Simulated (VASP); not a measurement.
# CuCl in VASP: single point with HSE06

Aim: the single point of CuCl with HSE06.

Everything below comes from runs of VASP 6.6.1. Logs are shortened: lines on timing, memory, paths and dates and some standing lists are left out, and cuts for length are marked.

## 1. The cell of the first run

The typed cell holds 2 atoms: a = 3.788 Å, b = 3.788 Å, c = 3.788 Å, α = 60.00°, β = 60.00°, γ = 60.00°.

## 2. Single point, HSE06

The input, POSCAR:

```
CuCl
1.0
    1.8942224161      1.0936298218      3.0929521867
   -1.8942224161      1.0936298218      3.0929521867
    0.0000000000     -2.1872596437      3.0929521867
Cu Cl
1 1
Direct
    0.9914879731      0.9914879731      0.9914879731
    0.2415120269      0.2415120269      0.2415120269
```

The input, INCAR.step1:

```
SYSTEM = CuCl
PREC = Accurate
ENCUT = 520
EDIFF = 1E-5
ISMEAR = 0
SIGMA = 0.01
LREAL = .FALSE.
LASPH = .TRUE.
NELM = 120
ALGO = Normal
ISIF = 2
LWAVE = .TRUE.
LCHARG = .FALSE.
GGA = PE
NBANDS = 16
GGA_COMPAT = .FALSE.
```

The input, INCAR.step2:

```
SYSTEM = CuCl
PREC = Accurate
ENCUT = 520
EDIFF = 1E-6
ISMEAR = 0
SIGMA = 0.01
LREAL = .FALSE.
LASPH = .TRUE.
NELM = 120
ALGO = Normal
ISIF = 2
LWAVE = .FALSE.
LCHARG = .FALSE.
GGA = PE
LHFCALC = .TRUE.
HFSCREEN = 0.2079
PRECFOCK = Normal
ISTART = 1
NBANDS = 16
GGA_COMPAT = .FALSE.
```

The input, KPOINTS:

```
regular mesh
0
G
  6 6 6
  0 0 0
```

Potentials or basis: VASP PAW PBE potentials, release 64 (Cu, Cl).

On the command line:

```bash
$ cat potpaw_PBE.64/Cu/POTCAR potpaw_PBE.64/Cl/POTCAR > POTCAR
$ cp INCAR.step1 INCAR
$ mpirun -np 1 vasp_std > vasp.out
$ cp INCAR.step2 INCAR
$ mpirun -np 1 vasp_std > vasp.out
```

OUTCAR:

```text
SYSTEM = CuCl
   PREC = Accurate
   ENCUT = 520
   EDIFF = 1E-6
   ISMEAR = 0
   LREAL = .FALSE.
   LASPH = .TRUE.
   NELM = 120
   ISIF = 2
   GGA = PE
   LHFCALC = .TRUE.
   HFSCREEN = 0.2079
   PRECFOCK = Normal
   ISTART = 1

 ion  position               nearest neighbor table
   1  0.991  0.991  0.991-   2 2.32   2 2.32   2 2.32   2 2.32
   2  0.242  0.242  0.242-   1 2.32   1 2.32   1 2.32   1 2.32

  LATTYP: Found a trigonal (rhomboedric) cell.
 ALAT       =     3.7881998334
 COS(alpha) =     0.4999353237

  Lattice vectors:

 A1 = (   1.8942224161,   1.0936298218,   3.0929521867)
 A2 = (  -1.8942224161,   1.0936298218,   3.0929521867)
 A3 = (   0.0000000000,  -2.1872596437,   3.0929521867)

Analysis of symmetry for initial positions (statically):
=====================================================================
 Subroutine PRICEL returns:
 Original cell was already a primitive cell.

 Routine SETGRP: Setting up the symmetry group for a
 trigonal (rhombohedral) supercell.

 Subroutine GETGRP returns: Found  6 space group operations
 (whereof  6 operations were pure point group operations)
 out of a pool of 12 trial point group operations.

The static configuration has the point symmetry C_3v.

Analysis of symmetry for dynamics (positions and initial velocities):
=====================================================================
 Subroutine PRICEL returns:
 Original cell was already a primitive cell.

 Routine SETGRP: Setting up the symmetry group for a
 trigonal (rhombohedral) supercell.

 Subroutine GETGRP returns: Found  6 space group operations
 (whereof  6 operations were pure point group operations)
 out of a pool of 12 trial point group operations.

The dynamic configuration has the point symmetry C_3v.

 Subroutine INISYM returns: Found  6 space group operations
 (whereof  6 operations are pure point group operations),
 and found     1 'primitive' translations

----------------------------------------------------------------------------------------

                                     Primitive cell

  volume of cell :      38.4438

  direct lattice vectors                    reciprocal lattice vectors
     1.894222416  1.093629822  3.092952187     0.263960555  0.152397697  0.107771900
    -1.894222416  1.093629822  3.092952187    -0.263960555  0.152397697  0.107771900
     0.000000000 -2.187259644  3.092952187     0.000000000 -0.304795395  0.107771900

  length of vectors
     3.788199833  3.788199833  3.788199833     0.323287821  0.323287821  0.323287821

  position of ions in fractional coordinates (direct lattice)
     0.991487973  0.991487973  0.991487973
     0.241512027  0.241512027  0.241512027

  ion indices of the primitive-cell ions
   primitive index   ion index
                 1           1
                 2           2

----------------------------------------------------------------------------------------

 KPOINTS: regular mesh

Automatic generation of k-mesh.
 Grid dimensions read from file:
 generate k-points for:    6    6    6

 Generating k-lattice:

  Cartesian coordinates                     Fractional coordinates (reciprocal lattice)
     0.043993426  0.025399616  0.017961983     0.166666667 -0.000000000  0.000000000
    -0.043993426  0.025399616  0.017961983    -0.000000000  0.166666667  0.000000000
     0.000000000 -0.050799232  0.017961983     0.000000000  0.000000000  0.166666667

  Length of vectors
     0.053881303  0.053881303  0.053881303

  Shift w.r.t. Gamma in fractional coordinates (k-lattice)
     0.000000000  0.000000000  0.000000000

 Subroutine IBZKPT returns following result:
 ===========================================

 Found     32 irreducible k-points:

 Following reciprocal coordinates:
            Coordinates               Weight
  0.000000  0.000000  0.000000      1.000000
  0.166667 -0.000000 -0.000000      6.000000
  0.333333 -0.000000 -0.000000      6.000000
  0.500000 -0.000000  0.000000      3.000000
  0.166667  0.166667 -0.000000      6.000000
  0.333333  0.166667  0.000000     12.000000
[... 16 lines left out ...]
  0.500000  0.500000  0.166667      6.000000
 -0.333333  0.500000  0.166667     12.000000
 [... further k-points ...]
   k-points           NKPTS =     32   k-points in BZ     NKDIM =    216   number of bands    NBANDS=     16
   number of dos      NEDOS =    301   number of ions     NIONS =      2
   total plane-waves  NPLWV =  21952
   dimension x,y,z NGX =    28 NGY =   28 NGZ =   28
   dimension x,y,z NGXF=    56 NGYF=   56 NGZF=   56
   ions per type =               1   1
   NGX,Y,Z   is equivalent  to a cutoff of  12.29, 12.29, 12.29 a.u.
   NGXF,Y,Z  is equivalent  to a cutoff of  24.58, 24.58, 24.58 a.u.
 SYSTEM =  CuCl
   PREC   = accura    normal or accurate (medium, high low for compatibility)
   ISTART =      1    job   : 0-new  1-cont  2-samecut
   ICHARG =      0    charge: 1-file 2-atom 10-const
   ISPIN  =      1    spin polarized calculation?
   LNONCOLLINEAR =      F non collinear calculations
   LSORBIT =      F    spin-orbit coupling
   LASPH  =      T    aspherical Exc in radial PAW
   ENCUT  =  520.0 eV  38.22 Ry    6.18 a.u.   7.04  7.04  7.04*2*pi/ulx,y,z
   NELM   =    120;   NELMIN=  2; NELMDL=  0     # of ELM steps
   EDIFF  = 0.1E-05   stopping-criterion for ELM
   LREAL  =      F    real-space projection
   EDIFFG = 0.1E-04   stopping-criterion for IOM
   NSW    =      0    number of steps for IOM
   IBRION =     -1    ionic relax: 0-MD 1-quasi-New 2-CG
   NFREE  =      0    steps in history (QN), initial steepest desc. (CG)
   ISIF   =      2    stress and relaxation
   ISYM   =      3    0-nonsym 1-usesym 2-fastsym
   POTIM  = 0.5000    time-step for ionic-motion
   TEBEG  =    0.0;   TEEND  =   0.0 temperature during run
   PSTRESS=    0.0 pullay stress
   NELECT =      18.0000    total number of electrons
   NUPDOWN=      -1.0000    fix difference up-down
   EMIN   =  10.00;   EMAX   =-10.00  energy-range for DOS
   EFERMI =   0.00;   METHOD = LEGACY
   ISMEAR =     0;   SIGMA  =   0.01  broadening in eV -4-tet -1-fermi 0-gaus
   EFERMI_NEDOS =   21; number of points for ismear=-14 and -15
   IALGO  =     38    algorithm
   IMIX   =      1    mixing-type and parameters
     AMIX     =   0.40;   BMIX     =  1.00
     AMIX_MAG =   1.60;   BMIX_MAG =  1.00
  volume/ion in A,a.u.               =      19.22       129.72
  Fermi-wavevector in a.u.,A,eV,Ry     =   1.271229  2.402274 21.987325  1.616023
  Thomas-Fermi vector in A             =   2.404173
   LORBIT       =      0    0 simple, 1 ext, 2 COOP (PROOUT), +10 PAW based schemes
   GGA     = PE    functional components
   LHFCALC =     T    Hartree Fock is set to
   PRECFOCK=normal    Normal, Fast or Accurate (Low or Medium for compatibility)
   ENCUT4O =  -1.0   cutoff for four orbital integrals eV
   NKREDX  =     1    reduce k-point grid by
   NKREDY  =     1    reduce k-point grid by
   NKREDZ  =     1    reduce k-point grid by
   AEXX    =    0.2500 exact exchange contribution
   HFSCREEN=    0.2079 screening length (either q_TF or 0.3 A-1)
   HFSCREENC=   0.2079 screening length for correlation (either q_TF or 0.3 A-1)
   ENCUTFOCK=  -1.0 apply spherical cutoff to Coloumb kernel
   IVDW    =     0    specifies the selected vdW correction
   LEPSILON=     F    determine dielectric tensor
   LRPA    =     F    only Hartree local field effects (RPA)
 non-spin polarized calculation
 Gauss-broadening in eV      SIGMA  =   0.01
  energy-cutoff  :      520.00
  volume of cell :       38.44
 maximum number of plane-waves:      1056
  NGX = 24; NGY = 24; NGZ = 24

 number of electron      17.9999990 magnetization

 Free energy of the ion-electron system (eV)
  ---------------------------------------------------
  ext. energy  EPLUGINS =         0.00000000
  ---------------------------------------------------
  free energy    TOTEN  =        -7.53421323 eV

  energy without entropy =       -7.53421323  energy(sigma->0) =       -7.53421323

 E-fermi :   3.0285     XC(G=0):  -7.8743

 val. band max:        2.9477579364   @ k =   0.0000   0.0000   0.0000
 cond. band min:       5.3191451895   @ k =   0.0000   0.0000   0.0000
 fundamental gap:      2.3713872531
 Fermi energy:         3.0285270373

 k-point     1 :       0.0000    0.0000    0.0000
  band No.  band energies     occupation
      1     -15.1954      2.00000
      2      -2.1882      2.00000
      3      -2.1882      2.00000
      4      -2.1875      2.00000
      5       1.0037      2.00000
      6       1.0037      2.00000
[... 8 lines left out ...]
     15      16.7599      0.00000
     16      17.9576      0.00000

 k-point     2 :       0.1667   -0.0000   -0.0000
  band No.  band energies     occupation
      1     -15.0737      2.00000
      2      -2.6115      2.00000
      3      -2.1621      2.00000
      4      -2.1616      2.00000
      5       0.9913      2.00000
      6       0.9913      2.00000
[... 8 lines left out ...]
     15      15.9379      0.00000
     16      17.8752      0.00000

 k-point     3 :       0.3333   -0.0000   -0.0000
  band No.  band energies     occupation
      1     -14.8154      2.00000
      2      -3.3869      2.00000
      3      -2.1178      2.00000
      4      -2.1174      2.00000
      5       1.0211      2.00000
      6       1.0212      2.00000
[... 8 lines left out ...]
     15      16.4966      0.00000
     16      16.9119      0.00000

 k-point     4 :       0.5000   -0.0000    0.0000
  band No.  band energies     occupation
      1     -14.6777      2.00000
      2      -3.7521      2.00000
      3      -2.1000      2.00000
      4      -2.0997      2.00000
      5       1.0781      2.00000
      6       1.0783      2.00000
[... 8 lines left out ...]
     15      18.2340      0.00000
     16      18.2359      0.00000

 k-point     5 :       0.1667    0.1667   -0.0000
  band No.  band energies     occupation
      1     -15.0335      2.00000
      2      -2.6690      2.00000
      3      -2.1804      2.00000
      4      -2.1799      2.00000
      5       0.9111      2.00000
      6       1.0506      2.00000
[... 8 lines left out ...]
     15      17.0102      0.00000
     16      20.0425      0.00000

 k-point     6 :       0.3333    0.1667    0.0000
  band No.  band energies     occupation
      1     -14.8202      2.00000
      2      -3.1961      2.00000
      3      -2.2135      2.00000
      4      -2.1500      2.00000
      5       0.8876      2.00000
      6       1.0902      2.00000
[... 8 lines left out ...]
     15      17.3560      0.00000
     16      19.1188      0.00000
[... 267 lines left out ...]
 k-point    21 :      -0.3333    0.3333    0.1667
  band No.  band energies     occupation
      1     -14.5521      2.00000
      2      -3.2621      2.00000
      3      -2.7742      2.00000
      4      -2.1260      2.00000
      5       0.8416      2.00000
      6       1.0127      2.00000
[... 8 lines left out ...]
     15      18.1004      0.00000
     16      19.1462      0.00000

 k-point    22 :      -0.1667    0.3333    0.1667
  band No.  band energies     occupation
      1     -14.6436      2.00000
      2      -3.3434      2.00000
      3      -2.4841      2.00000
      4      -2.1184      2.00000
      5       0.9010      2.00000
      6       1.0586      2.00000
[... 8 lines left out ...]
     15      18.8058      0.00000
     16      19.1408      0.00000

 k-point    23 :       0.5000    0.5000    0.1667
  band No.  band energies     occupation
      1     -14.5554      2.00000
      2      -3.5359      2.00000
      3      -2.3757      2.00000
      4      -2.1171      2.00000
      5       0.8499      2.00000
      6       1.1336      2.00000
[... 8 lines left out ...]
     15      18.4213      0.00000
     16      19.5334      0.00000

 k-point    24 :      -0.3333    0.5000    0.1667
  band No.  band energies     occupation
      1     -14.5094      2.00000
      2      -3.4017      2.00000
      3      -2.5894      2.00000
      4      -2.1633      2.00000
      5       0.8771      2.00000
      6       0.9532      2.00000
[... 8 lines left out ...]
     15      18.9359      0.00000
     16      18.9987      0.00000

 [... further k-points ...]
[... 5 lines left out ...]
  --------------------------------------------------------------------------------------
  -------------------------------------------------------------------------------------
  Total        0.5460905      0.5460905      0.5463748     -0.0000000     -0.0000000     -0.0000000
  in kB       22.7588032     22.7588032     22.7706502     -0.0000000     -0.0000000     -0.0000000
  external PRESSURE =      22.7627522 kB  Pullay stress =       0.0000000 kB

 VOLUME and BASIS-vectors are now :
 -----------------------------------------------------------------------------
  energy-cutoff  :      520.00
  volume of cell :       38.44
      direct lattice vectors                 reciprocal lattice vectors
     1.894222416  1.093629822  3.092952187     0.263960555  0.152397697  0.107771900
    -1.894222416  1.093629822  3.092952187    -0.263960555  0.152397697  0.107771900
     0.000000000 -2.187259644  3.092952187     0.000000000 -0.304795395  0.107771900

 POSITION                                       TOTAL-FORCE (eV/Angst)
 -----------------------------------------------------------------------------------
      0.00000     -0.00000      9.19987        -0.000000     -0.000000      0.000080
      0.00000     -0.00000      2.24096         0.000000      0.000000     -0.000080
 -----------------------------------------------------------------------------------
    total drift:                                0.000044      0.000100      0.000019

  FREE ENERGIE OF THE ION-ELECTRON SYSTEM (eV)
  ---------------------------------------------------
  free  energy   TOTEN  =        -7.5342132310 eV

  energy  without entropy=       -7.5342132310  energy(sigma->0) =       -7.53421323
```

It took 39 min on 1 thread of Intel Xeon Platinum 8488C (Sapphire Rapids), shared host; peak memory 0.29 GiB.

Results:

* Free energy: -7.5342 eV
* Pressure: 2.3 GPa
* Band gap on the k mesh: 2.37 eV

Caveat: the PAW data sets were made with another functional, which shifts forces and pressure a little.
